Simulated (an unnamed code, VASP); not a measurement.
# K in VASP and in the unnamed code

INCAR

```
PREC = Accurate
ENCUT = 520
EDIFF = 1E-6
ISMEAR = -1
SIGMA = 0.1
LREAL = F
LASPH = T
NELM = 80
ALGO = Normal
ISIF = 2
LWAVE = F
LCHARG = F
GGA = PE
NBANDS = 16
```

File KPOINTS:

```
regular mesh
0
Gamma
  8 8 8
```

The input POSCAR:

```
K
1.0
    0.0000000000      4.6738280716      4.6738280716
    4.6738280716      0.0000000000      4.6738280716
    4.6738280716      4.6738280716      0.0000000000
K
2
Direct
   -0.1250000000     -0.1250000000     -0.1250000000
    0.1250000000      0.1250000000      0.1250000000
```

Input for the unnamed code:

```yaml
crystal:
  lattice:
    - [0.0, 4.6738280716, 4.6738280716]
    - [4.6738280716, 0.0, 4.6738280716]
    - [4.6738280716, 4.6738280716, 0.0]
  atoms:
    - { symbol: K, position: [-0.125, -0.125, -0.125] }
    - { symbol: K, position: [0.125, 0.125, 0.125] }
kpoints:
  mp_grid: { grid: [8, 8, 8] }
  band_path:
    path:
      - [0.0, 0.0, 0.0]
      - [0.5, 0.0, 0.5]
      - [0.625, 0.25, 0.625]
      - [0.375, 0.375, 0.75]
      - [0.0, 0.0, 0.0]
      - [0.5, 0.5, 0.5]
      - [0.5, 0.25, 0.75]
      - [0.5, 0.0, 0.5]
    npoints: 8
scf:
  occupations: { method: fermi_dirac, width: 0.1 }
hamiltonian:
  xc: pbe
  pseudopotentials: { kind: all_electron, lapw: { basis_error: 0.001 } }
output:
  forces: true
  stress: true
  eigenvalues: true
  populations: true
  dos: { projected: true, de: 0.2, e_range: [-14, 8] }
```

Change from the starting cell: volume scaled by 0.92, LAPW.

Alike in both runs: task single point; functional PBE; k mesh 8 × 8 × 8; occupations fermi-dirac, width 0.1 eV; no spin polarisation.

```csv
,VASP,unnamed code
version,VASP 6.6.1,unnamed code
potentials or method,"VASP PAW PBE potentials, release 64 (K_sv), cutoff 520 eV","all-electron LAPW, scalar-relativistic"
```

|  | VASP | unnamed code | unnamed code less VASP |
| --- | --- | --- | --- |
| pressure (GPa) | 0.1 | 0.1 | +0.01 |

The unnamed code ran all-electron here, and VASP with PAW potentials.

Run times:

|  | VASP | unnamed code |
| --- | --- | --- |
| wall time | not given | 7.1 s |
| run on | 1 core | 1 thread |
| processor | AMD EPYC 9R45 (Zen 5) | Arm Neoverse V1 |
| launch command | `mpirun -np 1 vasp_std > vasp.out` | `dft run input.yaml --threads 1 --pin off --max-ram 2048MiB --backend cpu --events-out ev --progress --plain --runs-dir out` |

Each run was timed once on a shared host, so it is rough. A run may also have computed things that aren't shown. The unnamed code was a development build.
